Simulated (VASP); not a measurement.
## GaP: single point with PBE+D3(BJ)

The system is GaP, a slab with vacuum.

```
CELL_PARAMETERS angstrom
3.88110 0.00000 0.00000
-1.94055 3.36113 0.00000
0.00000 0.00000 18.29081
ATOMIC_POSITIONS crystal
Ga 0.33333 0.66667 0.26764
Ga 0.33333 0.66667 0.53857
P 0.66667 0.33333 0.24603
P 0.00000 0.00000 0.51695
```

```
Program             : VASP 6.6.1
Task                : single point
Functional          : PBE
Dispersion          : D3(BJ)
Potentials or basis : VASP PAW PBE potentials, release 64 (Ga_d, P)
Cutoff              : 400 eV
k mesh              : 9 × 9 × 1
Occupations         : gaussian, width 0.05 eV
Spin                : no spin polarisation
```

* Largest force: 0.057 eV/Å
* Band gap on the k mesh: 0.99 eV, indirect (least direct gap 1.36 eV)
* Dispersion energy per atom: -0.155 eV

Forces on the atoms (eV/Å):
```
Ga   0.000  0.000  0.057
Ga   0.000  0.000 -0.025
P    0.000  0.000  0.025
P    0.000  0.000 -0.057
```

Levels at points of the mesh, in eV from the valence-band top:
```csv
k point,band 15,band 16,band 17,band 18,band 19,band 20,band 21,band 22
"(0.00, 0.00, 0.00)",-1.19,-1.19,-0.42,-0.42,0.99,1.78,3.01,4.12
```

It took 100 s on 1 thread of Intel(R) Xeon(R) 6975P-C (Granite Rapids), on a shared host, peak memory 0.3 GiB.
